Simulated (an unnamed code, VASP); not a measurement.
## Two plane-wave programs on Al2GaP3

The input POSCAR:

```
Al2GaP3
1.0
   -1.9343324592      5.8028342988      2.7346188870
    1.9343324592     -5.8028342988      2.7346188870
    1.9343324592      5.8028342988     -2.7346188870
Al P Ga
2 3 1
Direct
    0.6665651015      0.9999515692      0.6666135323
    0.3333380369     -0.0000484308      0.3333864677
    0.4164904415      0.2499762240      0.1665142175
    0.0834620065      0.2499762240      0.8334857825
    0.7501986362      0.2501986362      0.5000000000
   -0.0000542224     -0.0000542224      0.0000000000
```

File INCAR.step1:

```
SYSTEM = Al2GaP3
PREC = Accurate
ENCUT = 520
EDIFF = 1E-5
ISMEAR = 0
SIGMA = 0.01
LREAL = .FALSE.
LASPH = .TRUE.
NELM = 80
ALGO = Normal
ISIF = 2
LWAVE = .TRUE.
LCHARG = .FALSE.
NBANDS = 26
GGA = PE
KPAR = 2
```

The input INCAR.step2:

```
SYSTEM = Al2GaP3
PREC = Accurate
ENCUT = 520
EDIFF = 1E-6
ISMEAR = 0
SIGMA = 0.01
LREAL = .FALSE.
LASPH = .TRUE.
NELM = 80
ALGO = Normal
ISIF = 2
LWAVE = .FALSE.
LCHARG = .FALSE.
GGA = PE
LHFCALC = .TRUE.
AEXX = 1.0
HFSCREEN = 0.3
PRECFOCK = Fast
NBANDS = 26
ISTART = 1
ALDAC = 1.0
AGGAC = 1.0
KPAR = 2
```

KPOINTS

```
Automatic mesh
0
G
  4 4 4
  0 0 0
```

Input for the unnamed code:

```yaml
crystal:
  lattice:
    - [-1.9343324592, 5.8028342988, 2.734618887]
    - [1.9343324592, -5.8028342988, 2.734618887]
    - [1.9343324592, 5.8028342988, -2.734618887]
  atoms:
    - { symbol: Al, position: [0.6665651015, 0.9999515692, 0.6666135323] }
    - { symbol: P, position: [0.4164904415, 0.249976224, 0.1665142175] }
    - { symbol: Al, position: [0.3333380369, -4.84308e-05, 0.3333864677] }
    - { symbol: P, position: [0.0834620065, 0.249976224, 0.8334857825] }
    - { symbol: Ga, position: [-5.42224e-05, -5.42224e-05, 0.0] }
    - { symbol: P, position: [0.7501986362, 0.2501986362, 0.5] }
kpoints:
  mp_grid: { grid: [4, 4, 4] }
hamiltonian:
  xc: { exchange: pbe, correlation: pbe, exx: { coeff: 1.0, omega: 0.3 } }
scf:
  occupations: { method: fixed }
  n_extra_bands: 5
output:
  forces: true
  stress: true
  eigenvalues: true
```

Alike in both runs: task single point; functional PBE-based screened hybrid with a share of 1.0 of exact exchange and HFSCREEN = 0.3; k mesh 4 × 4 × 4; no spin polarisation.

|  | VASP | unnamed code |
| --- | --- | --- |
| version | VASP 6.6.1 | unnamed code |
| potentials or method | VASP PAW PBE potentials, release 64 (Al, P, Ga_d) | plane waves |
| plane-wave cutoff (eV) | 520 | 420 |
| occupations | gaussian, width 0.01 eV | fixed |
| valence electrons in the cell | 34 | 34 |

|  | VASP | unnamed code | unnamed code less VASP |
| --- | --- | --- | --- |
| gap on the k mesh at the Fermi level (eV) | 3.84 | 3.82 | -0.019 |
| pressure (GPa) | -3.8 | -3.1 | +0.73 |
| rms of the force components (eV/Å) | 0.020 | 0.016 | -0.0042 |

VASP's potentials were made for PBE, not for PBE-based screened hybrid. The unnamed code's warnings: stress exchange threshold loose, stress scf threshold loose.

The k mesh is coarse, so the values compare programs but aren't converged.

How long it took:

- unnamed code: 123 s of wall time on 4 threads of an Arm Neoverse N1, started by `dft run input.yaml --threads 4 --pin off --max-ram 4608MiB --backend cpu --events-out ev --progress --plain --runs-dir out`.

Each time is that of a single run on a shared host, so it is rough. A run may also have computed things that aren't shown. The unnamed code was a development build.
